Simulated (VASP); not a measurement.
A run of VASP 6.6.1:

Contents of INCAR:

```
SYSTEM = Br
PREC = Accurate
ENCUT = 520
EDIFF = 1E-6
ISMEAR = -1
SIGMA = 0.1
LREAL = .False.
LASPH = .True.
NELM = 60
ALGO = Normal
ISIF = 2
LWAVE = .False.
LCHARG = .True.
GGA = PE
LELF = .True.
LVHAR = .True.
NBANDS = 14
```

The input KPOINTS:

```
regular mesh
0
Gamma
  13 13 13
  0 0 0
```

POSCAR

```
Br
1.0
   -2.5304928862      2.5304928862      1.2373948871
    2.5304928862     -2.5304928862      1.2373948871
    2.5304928862      2.5304928862     -1.2373948871
Br
2
Direct
   -0.3750000000     -0.1250000000     -0.2500000000
    0.3750000000      0.1250000000      0.2500000000
```

Potentials or basis: VASP PAW PBE potentials, release 64 (Br).

Run with:

```bash
$ cat potpaw_PBE.64/Br/POTCAR > POTCAR
$ mpirun -np 1 vasp_std > vasp.out
```

Hardware: 1 thread of Intel Xeon 8481C, on a shared host.

Question: How long does it take, and how much memory?

Answer: It took 35 s on 1 thread of Intel Xeon 8481C, on a shared host, peak memory 0.21 GiB. Counts: scf iterations 11, k points 196.
